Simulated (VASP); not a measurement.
Crystal: Cs.

```
Cs
1.0
     5.56631    0.00000    0.00000
    -2.78315    4.82056    0.00000
     0.00000    0.00000    9.25848
Cs
2
Direct
  0.33333 0.66667 0.25000
  0.66667 0.33333 0.75000
```

This isn't the form of Cs at room conditions, which is bcc.

Base run:

| Property | Result |
| --- | --- |
| Program | VASP 6.6.1 |
| Functional | BLYP |
| Potentials or basis | VASP PAW PBE potentials, release 64 (Cs_sv) |
| Cutoff | 500 eV |
| k mesh | 5 × 5 × 3 |
| Occupations | fermi-dirac, width 0.15 eV |
| Spin | no spin polarisation |

Its results: band gap on the k mesh zero (bands 9 and 10 overlap by 0.99 eV); pressure 0.0 GPa.

Problem. The run is repeated on the same cell with these changes: functional from BLYP to LDA; potentials or basis from VASP PAW PBE potentials, release 64 (Cs_sv) to VASP PAW LDA potentials, release 64 (Cs_sv). What comes out?

Solution. Band gap on the k mesh zero (bands 9 and 10 overlap by 1.02 eV); pressure -0.4 GPa.

Caveats: spin-orbit coupling is left out, which moves the levels of the heavy elements; the PAW data sets were made with another functional, which shifts forces and pressure a little (at least some runs).

Wall-clock times with 2 atoms in the input: LDA single point, 50 s on one MPI rank of Intel Xeon (Emerald Rapids); BLYP single point, 2.5 min on one MPI rank of Intel Xeon 8481C. Launch command: `mpirun -np 1 vasp_std > vasp.out`. The times give a sense of scale, and aren't a controlled comparison. The hosts were shared, so the times are rough.
